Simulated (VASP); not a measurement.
A run of VASP 6.6.1 is set up as follows.

File INCAR:

```
SYSTEM = Sc
ALGO = Normal ; EDIFF = 1E-6
ENCUT = 500 ; GGA = PE
GGA_COMPAT = .FALSE. ; ISIF = 2
ISMEAR = 0 ; LASPH = .TRUE.
LCHARG = .FALSE. ; LREAL = .FALSE.
LWAVE = .FALSE. ; NBANDS = 12
NELM = 120 ; PREC = Accurate
SIGMA = 0.05
```

File KPOINTS:

```
k-points
0
G
  10 10 10
  0 0 0
```

Contents of POSCAR:

```
Sc
1.0
    3.2095971400      0.0000000000      0.0000000000
   -1.3712604688      2.9019232464      0.0000000000
   -0.9191683359     -1.4509616237      2.7113379977
Sc
1
Direct
    0.0000000000      0.0000000000      0.0000000000
```

Potentials or basis: VASP PAW PBE potentials, release 64 (Sc_sv).

Command:

```bash
$ cat potpaw_PBE.64/Sc_sv/POTCAR > POTCAR
$ mpirun -np 1 vasp_std > vasp.out
```

Problem. Predict the pressure.

Solution. -0.9 GPa.

Problem. Estimate the band gap on the k mesh.

Solution. Zero (an odd number of electrons rules out a gap without spin polarisation).

Stress tensor (GPa, compression positive):
```
-0.90  0.37  0.00
 0.37 -0.56  0.00
 0.00  0.00 -1.14
```

Run time: the PBE single point behind this took 25 s of wall time on one MPI rank of Intel Xeon 8259CL. The host was shared with other jobs, which can slow a run.
